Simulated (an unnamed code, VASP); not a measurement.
# Two plane-wave programs on C

File INCAR:

```
PREC     = Accurate       # precision mode
ENCUT    = 520            # plane-wave cutoff, eV
EDIFF    = 1E-6           # SCF threshold, eV
ISMEAR   = 0              # smearing method
SIGMA    = 0.05           # smearing width, eV
LREAL    = F              # projectors in reciprocal space
LASPH    = T              # aspherical terms in the spheres
NELM     = 100            # most SCF steps
ALGO     = Normal         # electronic algorithm
ISIF     = 2              # what is computed and relaxed
LWAVE    = F              # write WAVECAR
LCHARG   = F              # write CHGCAR
GGA      = PE             # functional
IVDW     = 12             # dispersion correction
NBANDS   = 11             # bands
```

Contents of KPOINTS:

```
Automatic mesh
0
Gamma
  15 15 15
```

The input POSCAR:

```
C
1.0
    1.2324809262      0.7115731945      3.3609366220
   -1.2324809262      0.7115731945      3.3609366220
    0.0000000000     -1.4231463891      3.3609366220
C
2
Direct
    0.1489841504      0.1489841504      0.1806042285
    0.8510158496      0.8510158496      0.8193957715
```

Input for the unnamed code:

```yaml
crystal:
  lattice:
    - [1.2324809262, 0.7115731945, 3.360936622]
    - [-1.2324809262, 0.7115731945, 3.360936622]
    - [0.0, -1.4231463891, 3.360936622]
  atoms:
    - { symbol: C, position: [0.1489841504, 0.1489841504, 0.1806042285] }
    - { symbol: C, position: [0.8510158496, 0.8510158496, 0.8193957715] }
basis:
  ecutwfc: 520.0
kpoints:
  mp_grid: { grid: [15, 15, 15] }
hamiltonian:
  xc: pbe
  pseudopotentials: { kind: paw, paw: { folder: soft_1 } }
  dispersion: d3bj
scf:
  occupations: { method: gaussian, width: 0.05 }
output:
  forces: true
  stress: true
  eigenvalues: true
  write_density: true
  write_potential: true
  elf: true
  volumetric_format: npy
```

Change from the starting cell: mode 4 frozen in at -0.071 Å and mode 6 at -0.045 Å (largest displacements).

Alike in both runs: task single point; functional PBE; dispersion D3(BJ); k mesh 15 × 15 × 15; occupations gaussian, width 0.05 eV; no spin polarisation.

```csv
,VASP,unnamed code
version,VASP 6.6.1,unnamed code
potentials or method,"VASP PAW PBE potentials, release 64 (C)","scalar-relativistic, plane waves, PAW"
plane-wave cutoff (eV),520,520
valence electrons in the cell,8,8
```

The unnamed code gave:

```
gap on the k mesh at the Fermi level (eV)                     : 0.23
least direct gap on the mesh (eV)                             : 0.25
pressure (GPa)                                                : 2.7
traceless stress, the component that is largest in VASP (GPa) : 12.44
rms of the force components (eV/Å)                            : 3.236
```

**Question.** What did VASP give for the same quantities?

**Answer.** gap on the k mesh at the Fermi level (eV): 0.23; least direct gap on the mesh (eV): 0.25; pressure (GPa): 3.1; traceless stress, the component that is largest in VASP (GPa): 12.82; rms of the force components (eV/Å): 3.239.

Atom by atom the forces differ by 0.008 eV/Å (rms over components).

Time and hardware:

- unnamed code: 6.7 s of wall time on 1 thread of an AMD EPYC 9R45 (Zen 5), started by `dft run input.yaml --threads 1 --pin off --max-ram 2048MiB --backend cpu --events-out ev --progress --plain --runs-dir out`.

Each time is that of a single run on a shared host, so it is rough. A time includes anything else that the run computed. The unnamed code was a development build. These times show the scale of the cost.
